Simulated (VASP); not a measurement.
# TiSi10N16 (a cell with a defect) in VASP: a series of runs

Runs on TiSi10N16 (a cell with a defect). Level: PBE. Tasks: single point.

Program: VASP 6.6.1. These are calculated values, not measurements. Logs are shortened: lines on timing, memory, paths and dates and some standing lists are left out, and cuts for length are marked.

## 1. The cell of the first run

The cell holds a defect, 27 atoms: a = 7.663 Å, b = 7.663 Å, c = 5.852 Å, α = 90.00°, β = 90.00°, γ = 120.00°.

## 2. Single point, PBE

Contents of INCAR:

```
SYSTEM = TiSi10N16
PREC = Accurate
ENCUT = 520
EDIFF = 1E-6
ISMEAR = -1
SIGMA = 0.01
LREAL = .FALSE.
LASPH = .TRUE.
NELM = 120
ALGO = Normal
ISIF = 2
LWAVE = .FALSE.
LCHARG = .FALSE.
GGA = PE
NBANDS = 85
NELECT = 136.0
GGA_COMPAT = .FALSE.
```

Contents of KPOINTS:

```
Automatic mesh
0
Gamma
  1 1 1
  0.25 0.25 0.25
```

Contents of POSCAR:

```
TiSi10N16
1.0
    7.6633883300      0.0000000000      0.0000000000
   -3.8316941700      6.6366889800      0.0000000000
    0.0000000000      0.0000000000      5.8522780000
Si Ti N
10 1 16
Direct
    0.2298605283      0.8262876287      0.3845314594
    0.8293959233      0.5963479699      0.1261129427
    0.1781557157      0.4023435493      0.3747656895
    0.5878933007      0.7645951189      0.3752793357
    0.7716342676      0.1774035221      0.1250981242
    0.2300815064      0.8264297177      0.8652483700
    0.8180152245      0.5843342986      0.6265577268
    0.1777204386      0.4026675060      0.8718229038
    0.5875054337      0.7640694050      0.8733488054
    0.7635920003      0.1820776902      0.6260369039
    0.4003127990      0.2335960002      0.1258933701
    0.3314575294      0.6645007794      0.3713295917
    0.6898743073      0.3434855855      0.1310740877
    0.9657692161      0.6781917932      0.3765612297
    0.2902585476      0.9448734179      0.1250960737
    0.6722133071      0.7034096391      0.1243819928
    0.3290824244      0.3099922275      0.3781850418
    0.0288851188      0.3343332807      0.1230732716
    0.7037720333      0.0281774542      0.3737184050
    0.3312023815      0.6645586396      0.8753989472
    0.6809040656      0.3400319055      0.6322414964
    0.9661133073      0.6792435224      0.8758399721
    0.2976841434      0.9528070426      0.6249185360
    0.6735279893      0.7072207262      0.6243360278
    0.3291814249      0.3111000088      0.8740239271
    0.0288592825      0.3279321973      0.6230367047
    0.7032258180      0.0275485262      0.8764573385
```

Potentials or basis: VASP PAW PBE potentials, release 64 (Si, Ti_sv, N).

Launch:

```sh
> cat potpaw_PBE.64/Si/POTCAR potpaw_PBE.64/Ti_sv/POTCAR potpaw_PBE.64/N/POTCAR > POTCAR
> mpirun -np 1 vasp_std > vasp.out
```

OUTCAR:

```text
SYSTEM = TiSi10N16
   PREC = Accurate
   ENCUT = 520
   EDIFF = 1E-6
   ISMEAR = -1
   LREAL = .FALSE.
   LASPH = .TRUE.
   NELM = 120
   ISIF = 2
   GGA = PE
   NELECT = 136.0

 ion  position               nearest neighbor table
   1  0.230  0.826  0.385-  23 1.64  15 1.71  14 1.76  12 1.76   6 2.81   4 3.01   6 3.04   2 3.07
                             3 3.07   7 3.09
   2  0.829  0.596  0.126-  13 1.68  14 1.73  22 1.73  16 1.76   7 2.92   7 2.93   5 3.01   1 3.07
                             6 3.07   4 3.10   9 3.11
   3  0.178  0.402  0.375-  17 1.63  12 1.75  26 1.76  18 1.78   8 2.91   8 2.94   4 2.97  11 2.98
                             1 3.07   5 3.07  10 3.12
   4  0.588  0.765  0.375-  12 1.72  24 1.74  19 1.75  16 1.76   9 2.91   9 2.94   3 2.97   1 3.01
                             2 3.10   7 3.10   5 3.11  10 3.15
   5  0.772  0.177  0.125-  13 1.68  18 1.72  19 1.76  27 1.76  10 2.92  10 2.93   2 3.01   3 3.07
                             8 3.08   4 3.11   9 3.12
   6  0.230  0.826  0.865-  23 1.64  15 1.71  22 1.76  20 1.76   1 2.81   9 3.01   1 3.04   8 3.07
                             2 3.07   7 3.08
   7  0.818  0.584  0.627-  21 1.63  22 1.77  14 1.77  24 1.78  10 2.90   2 2.92   2 2.93   6 3.08
                             9 3.09   1 3.09   4 3.10
   8  0.178  0.403  0.872-  25 1.63  20 1.75  26 1.76  18 1.77   3 2.91   3 2.94   9 2.97  11 3.00
                             6 3.07   5 3.08  10 3.10
   9  0.588  0.764  0.873-  20 1.72  24 1.74  27 1.75  16 1.76   4 2.91   4 2.94   8 2.97   6 3.01
                             7 3.09   2 3.11   5 3.12  10 3.14
  10  0.764  0.182  0.626-  21 1.62  26 1.76  27 1.79  19 1.80   7 2.90   5 2.92   5 2.93   8 3.10
                             3 3.12   9 3.14   4 3.15
  11  0.400  0.234  0.126-  17 1.77  25 1.77  15 1.93  13 1.94   3 2.98   8 3.00
  12  0.331  0.665  0.371-   4 1.72   3 1.75   1 1.76
  13  0.690  0.343  0.131-   5 1.68   2 1.68  11 1.94
  14  0.966  0.678  0.377-   2 1.73   1 1.76   7 1.77
  15  0.290  0.945  0.125-   1 1.71   6 1.71  11 1.93
  16  0.672  0.703  0.124-   4 1.76   9 1.76   2 1.76
  17  0.329  0.310  0.378-   3 1.63  11 1.77
  18  0.029  0.334  0.123-   5 1.72   8 1.77   3 1.78
  19  0.704  0.028  0.374-   4 1.75   5 1.76  10 1.80
  20  0.331  0.665  0.875-   9 1.72   8 1.75   6 1.76
  21  0.681  0.340  0.632-  10 1.62   7 1.63
  22  0.966  0.679  0.876-   2 1.73   6 1.76   7 1.77
  23  0.298  0.953  0.625-   6 1.64   1 1.64
  24  0.674  0.707  0.624-   9 1.74   4 1.74   7 1.78
  25  0.329  0.311  0.874-   8 1.63  11 1.77
  26  0.029  0.328  0.623-   3 1.76   8 1.76  10 1.76
  27  0.703  0.028  0.876-   9 1.75   5 1.76  10 1.79

  LATTYP: Found a hexagonal cell.
 ALAT       =     7.6633883300
 C/A-ratio  =     0.7636671597

  Lattice vectors:

 A1 = (   7.6633883300,   0.0000000000,   0.0000000000)
 A2 = (  -3.8316941700,   6.6366889800,   0.0000000000)
 A3 = (   0.0000000000,   0.0000000000,   5.8522780000)

Analysis of symmetry for initial positions (statically):
=====================================================================
 Subroutine PRICEL returns:
 Original cell was already a primitive cell.

 Routine SETGRP: Setting up the symmetry group for a
 hexagonal supercell.

 Subroutine GETGRP returns: Found  1 space group operations
 (whereof  1 operations were pure point group operations)
 out of a pool of 24 trial point group operations.

The static configuration has the point symmetry C_1 .

Analysis of symmetry for dynamics (positions and initial velocities):
=====================================================================
 Subroutine PRICEL returns:
 Original cell was already a primitive cell.

 Routine SETGRP: Setting up the symmetry group for a
 hexagonal supercell.

 Subroutine GETGRP returns: Found  1 space group operations
 (whereof  1 operations were pure point group operations)
 out of a pool of 24 trial point group operations.

The dynamic configuration has the point symmetry C_1 .

 Subroutine INISYM returns: Found  1 space group operations
 (whereof  1 operations are pure point group operations),
 and found     1 'primitive' translations

----------------------------------------------------------------------------------------

                                     Primitive cell

  volume of cell :     297.6441

  direct lattice vectors                    reciprocal lattice vectors
     7.663388330  0.000000000  0.000000000     0.130490582  0.075338772  0.000000000
    -3.831694170  6.636688980  0.000000000     0.000000000  0.150677545  0.000000000
     0.000000000  0.000000000  5.852278000     0.000000000  0.000000000  0.170873632
[... 64 lines left out ...]

 KPOINTS: Automatic mesh

Automatic generation of k-mesh.
 Grid dimensions read from file:
 generate k-points for:    1    1    1

 Generating k-lattice:

  Cartesian coordinates                     Fractional coordinates (reciprocal lattice)
     0.130490582  0.075338772  0.000000000     1.000000000  0.000000000  0.000000000
     0.000000000  0.150677545  0.000000000     0.000000000  1.000000000  0.000000000
     0.000000000  0.000000000  0.170873632     0.000000000  0.000000000  1.000000000

  Length of vectors
     0.150677545  0.150677545  0.170873632

  Shift w.r.t. Gamma in fractional coordinates (k-lattice)
     0.250000000  0.250000000  0.250000000

 Subroutine IBZKPT returns following result:
 ===========================================

 Found      6 irreducible k-points:

 Following reciprocal coordinates:
            Coordinates               Weight
  0.250000  0.250000  0.250000      2.000000
 -0.250000  0.500000  0.250000      2.000000
  0.500000  0.250000  0.250000      2.000000
 -0.250000 -0.250000  0.250000      2.000000
  0.250000  0.500000  0.250000      2.000000
  0.500000 -0.250000  0.250000      2.000000
   k-points           NKPTS =      6   k-points in BZ     NKDIM =      6   number of bands    NBANDS=     85
   number of dos      NEDOS =    301   number of ions     NIONS =     27
   total plane-waves  NPLWV = 172800
   dimension x,y,z NGX =    60 NGY =   60 NGZ =   48
   dimension x,y,z NGXF=   120 NGYF=  120 NGZF=   96
   ions per type =              10   1  16
   NGX,Y,Z   is equivalent  to a cutoff of  13.02, 13.02, 13.64 a.u.
   NGXF,Y,Z  is equivalent  to a cutoff of  26.03, 26.03, 27.27 a.u.
 SYSTEM =  TiSi10N16
   PREC   = accura    normal or accurate (medium, high low for compatibility)
   ISTART =      0    job   : 0-new  1-cont  2-samecut
   ICHARG =      2    charge: 1-file 2-atom 10-const
   ISPIN  =      1    spin polarized calculation?
   LNONCOLLINEAR =      F non collinear calculations
   LSORBIT =      F    spin-orbit coupling
   LASPH  =      T    aspherical Exc in radial PAW
   ENCUT  =  520.0 eV  38.22 Ry    6.18 a.u.  14.25 14.25 10.88*2*pi/ulx,y,z
   NELM   =    120;   NELMIN=  2; NELMDL= -5     # of ELM steps
   EDIFF  = 0.1E-05   stopping-criterion for ELM
   LREAL  =      F    real-space projection
   EDIFFG = 0.1E-04   stopping-criterion for IOM
   NSW    =      0    number of steps for IOM
   IBRION =     -1    ionic relax: 0-MD 1-quasi-New 2-CG
   NFREE  =      0    steps in history (QN), initial steepest desc. (CG)
   ISIF   =      2    stress and relaxation
   ISYM   =      2    0-nonsym 1-usesym 2-fastsym
   POTIM  = 0.5000    time-step for ionic-motion
   TEBEG  =    0.0;   TEEND  =   0.0 temperature during run
   PSTRESS=    0.0 pullay stress
   NELECT =     136.0000    total number of electrons
   NUPDOWN=      -1.0000    fix difference up-down
   EMIN   =  10.00;   EMAX   =-10.00  energy-range for DOS
   EFERMI =   0.00;   METHOD = LEGACY
   ISMEAR =    -1;   SIGMA  =   0.01  broadening in eV -4-tet -1-fermi 0-gaus
   EFERMI_NEDOS =   21; number of points for ismear=-14 and -15
   IALGO  =     38    algorithm
   IMIX   =      4    mixing-type and parameters
     AMIX     =   0.40;   BMIX     =  1.00
     AMIX_MAG =   1.60;   BMIX_MAG =  1.00
  volume/ion in A,a.u.               =      11.02        74.39
  Fermi-wavevector in a.u.,A,eV,Ry     =   1.260923  2.382800 21.632283  1.589928
  Thomas-Fermi vector in A             =   2.394409
   LORBIT       =      0    0 simple, 1 ext, 2 COOP (PROOUT), +10 PAW based schemes
   GGA     = PE    functional components
   LHFCALC =     F    Hartree Fock is set to
   AEXX    =    0.0000 exact exchange contribution
   IVDW    =     0    specifies the selected vdW correction
   LEPSILON=     F    determine dielectric tensor
   LRPA    =     F    only Hartree local field effects (RPA)
 non-spin polarized calculation
  energy-cutoff  :      520.00
  volume of cell :      297.64
 maximum number of plane-waves:      8005
 NGX is ok and might be reduce to    60
   NGX = 29   NGY = 29   NGZ = 21

 number of electron     135.9999996 magnetization

 Free energy of the ion-electron system (eV)
  ---------------------------------------------------
  ext. energy  EPLUGINS =         0.00000000
  ---------------------------------------------------
  free energy    TOTEN  =      -190.56569017 eV

  energy without entropy =     -190.56569017  energy(sigma->0) =     -190.56569017

 E-fermi :   6.6890     XC(G=0): -10.7378

 val. band max:        6.2953544407   @ k =   0.5000  -0.2500   0.2500
 cond. band min:       9.9359082132   @ k =   0.2500   0.5000   0.2500
 fundamental gap:      3.6405537725
 Fermi energy:         6.6889739280

 k-point     1 :       0.2500    0.2500    0.2500
  band No.  band energies     occupation
      1     -49.0391      2.00000
      2     -25.4681      2.00000
      3     -25.4623      2.00000
      4     -25.4336      2.00000
      5     -11.9810      2.00000
      6     -11.4750      2.00000
[... 487 lines left out ...]
     79      11.7693      0.00000
     80      11.7944      0.00000
 [bands above 80 left out]

------------------------ aborting loop because EDIFF is reached ----------------------------------------

  FORCE on cell =-STRESS in cart. coord.  units (eV):
  Direction    XX          YY          ZZ          XY          YZ          ZX
  --------------------------------------------------------------------------------------
  -------------------------------------------------------------------------------------
  Total       64.3684216     56.1828724     46.7820752     -2.6596245      0.0188911     -0.0651907
  in kB      346.4864019    302.4247110    251.8215068    -14.3163947      0.1016882     -0.3509128
  external PRESSURE =     300.2442066 kB  Pullay stress =       0.0000000 kB

 VOLUME and BASIS-vectors are now :
 -----------------------------------------------------------------------------
  energy-cutoff  :      520.00
  volume of cell :      297.64
      direct lattice vectors                 reciprocal lattice vectors
     7.663388330  0.000000000  0.000000000     0.130490582  0.075338772  0.000000000
    -3.831694170  6.636688980  0.000000000     0.000000000  0.150677545  0.000000000
     0.000000000  0.000000000  5.852278000     0.000000000  0.000000000  0.170873632

 POSITION                                       TOTAL-FORCE (eV/Angst)
 -----------------------------------------------------------------------------------
     -1.40457      5.48381      2.25039        -0.014112     -0.086579     -0.014387
      4.07096      3.95778      0.73805        -0.008206     -0.031747     -0.003995
     -0.17638      2.67023      2.19323        -0.033799      0.024885     -0.000300
      1.57556      5.07438      2.19624         0.034047     -0.075827      0.007026
      5.23358      1.17737      0.73211         0.088300      0.044727      0.018759
     -1.40342      5.48476      5.06367        -0.048731     -0.043390      0.076508
[... 19 lines left out ...]
     -1.03538      2.17638      3.64618        -0.068041     -0.074502      0.055891
      5.28353      0.18283      5.12927        -0.010097      0.106729      0.026837
 -----------------------------------------------------------------------------------
    total drift:                               -0.000374     -0.000393     -0.000161

  FREE ENERGIE OF THE ION-ELECTRON SYSTEM (eV)
  ---------------------------------------------------
  free  energy   TOTEN  =      -190.5656901731 eV

  energy  without entropy=     -190.5656901731  energy(sigma->0) =     -190.56569017
```

Run time: 6.1 min. Hardware: 1 thread of Intel Xeon (Emerald Rapids), shared host; peak memory 0.47 GiB.

Results:

```
Free energy   : -190.5657 eV
Largest force : 0.143 eV/Å
```

Forces on the atoms (eV/Å):
```
Si  -0.014 -0.087 -0.014
Si  -0.008 -0.032 -0.004
Si  -0.034  0.025  0.000
Si   0.034 -0.076  0.007
Si   0.088  0.045  0.019
Si  -0.049 -0.043  0.077
Si  -0.019 -0.037 -0.028
Si   0.009  0.004 -0.004
Si   0.043 -0.095  0.015
Si   0.066  0.073 -0.079
Ti  -0.007  0.005 -0.057
N   -0.061  0.012  0.059
N   -0.040  0.095 -0.094
N    0.074  0.078  0.005
N   -0.032 -0.102 -0.018
N   -0.021  0.015  0.046
N    0.020  0.027  0.026
N   -0.069 -0.106  0.067
N   -0.029  0.066  0.023
N   -0.047  0.021  0.004
N    0.025  0.015 -0.071
N    0.067  0.034 -0.029
N    0.029  0.029 -0.025
N   -0.035  0.000  0.033
N    0.088  0.004 -0.040
N   -0.068 -0.075  0.056
N   -0.010  0.107  0.027
```

Caveat: the cell carries a net charge on a neutralising background, which shifts energy and pressure; the cell is charged against a uniform background, so pressure and absolute levels hang on convention.

## 3. Single point, PBE

Contents of INCAR:

```
PREC     = Accurate       # precision mode
ENCUT    = 520            # plane-wave cutoff, eV
EDIFF    = 1E-6           # SCF threshold, eV
ISMEAR   = -1             # smearing method
SIGMA    = 0.01           # smearing width, eV
LREAL    = False          # projectors in reciprocal space
LASPH    = True           # aspherical terms in the spheres
NELM     = 120            # most SCF steps
ALGO     = Normal         # electronic algorithm
ISIF     = 2              # what is computed and relaxed
LWAVE    = False          # write WAVECAR
LCHARG   = False          # write CHGCAR
GGA      = PE             # functional
NELECT   = 136.0        
NBANDS   = 85             # bands
GGA_COMPAT= False
```

KPOINTS is that of step 2.

Contents of POSCAR:

```
TiSi10N16
1.0
    7.6633883300      0.0000000000      0.0000000000
   -3.8316941700      6.6366889800      0.0000000000
    0.0000000000      0.0000000000      5.8522780000
Si Ti N
10 1 16
Direct
    0.2301674602      0.8259706579      0.3651588490
    0.8180892496      0.5839912359      0.1266414887
    0.1777379126      0.4022459622      0.3715465188
    0.5875821564      0.7637346879      0.3732457418
    0.7636447073      0.1817536532      0.1260375318
    0.2299517772      0.8257883011      0.8844003226
    0.8294625043      0.5959741714      0.6261635715
    0.1782374634      0.4018307385      0.8745619921
    0.5879905288      0.7642718504      0.8751435109
    0.7717628893      0.1770915680      0.6250560822
    0.4004026778      0.2331970658     -0.3740190693
    0.3312691382      0.6641649935      0.3749791686
    0.6809958589      0.3397116149      0.1328124359
    0.9662007510      0.6788918642      0.3758985124
    0.2977321093      0.9523381716      0.1248120619
    0.6735697641      0.7068550311      0.1242468070
    0.3291359366      0.3106179932      0.3741443001
    0.0289301135      0.3275064972      0.1227407497
    0.7032344925      0.0271814216      0.3764019612
    0.3315318247      0.6640397319      0.8709253217
    0.6899523091      0.3431172013      0.6315571702
    0.9658421365      0.6777769601      0.8766006969
    0.2903909340      0.9444754930      0.6250158851
    0.6723039971      0.7030696778      0.6242766743
    0.3291781181      0.3095089092      0.8782955060
    0.0290292289      0.3340069968      0.6228307149
    0.7038282499      0.0278330580      0.8736798630
```

Potentials or basis: VASP PAW PBE potentials, release 64 (Si, Ti_sv, N).

Launch:

```sh
> cat potpaw_PBE.64/Si/POTCAR potpaw_PBE.64/Ti_sv/POTCAR potpaw_PBE.64/N/POTCAR > POTCAR
> mpirun -np 1 vasp_std > vasp.out
```

It took 6.3 min on 1 thread of Intel Xeon 8481C, shared host; peak memory 0.47 GiB.

Results (log left out):

| Property | Result |
| --- | --- |
| Free energy | -190.5645 eV |
| Largest force | 0.158 eV/Å |

Forces on the atoms (eV/Å):
```
Si  -0.056 -0.029  0.076
Si  -0.018 -0.030 -0.032
Si   0.019  0.010 -0.002
Si   0.042 -0.099  0.013
Si   0.069  0.065 -0.083
Si  -0.020 -0.077 -0.007
Si  -0.007 -0.030 -0.005
Si  -0.033  0.038 -0.007
Si   0.033 -0.079  0.012
Si   0.086  0.039  0.019
Ti  -0.005 -0.003 -0.067
N   -0.040  0.010  0.014
N    0.023  0.012 -0.077
N    0.066  0.032 -0.030
N    0.031  0.027 -0.031
N   -0.030  0.000  0.032
N    0.091  0.005 -0.043
N   -0.075 -0.077  0.065
N   -0.006  0.112  0.030
N   -0.057  0.008  0.068
N   -0.038  0.097 -0.102
N    0.071  0.078  0.004
N   -0.032 -0.106 -0.020
N   -0.020  0.014  0.048
N    0.015  0.027  0.029
N   -0.080 -0.115  0.073
N   -0.028  0.070  0.021
```

Levels at points of the mesh, in eV from the Fermi level:
| k point | band 64 | band 65 | band 66 | band 67 | band 68 | band 69 | band 70 | band 71 | band 72 | band 73 |
| --- | --- | --- | --- | --- | --- | --- | --- | --- | --- | --- |
| (0.25, 0.25, 0.25) | -1.15 | -0.87 | -0.75 | -0.50 | -0.43 | 3.27 | 3.52 | 3.78 | 4.08 | 4.16 |

Caveat: the cell carries a net charge on a neutralising background, which shifts energy and pressure; the cell is charged against a uniform background, so pressure and absolute levels hang on convention.
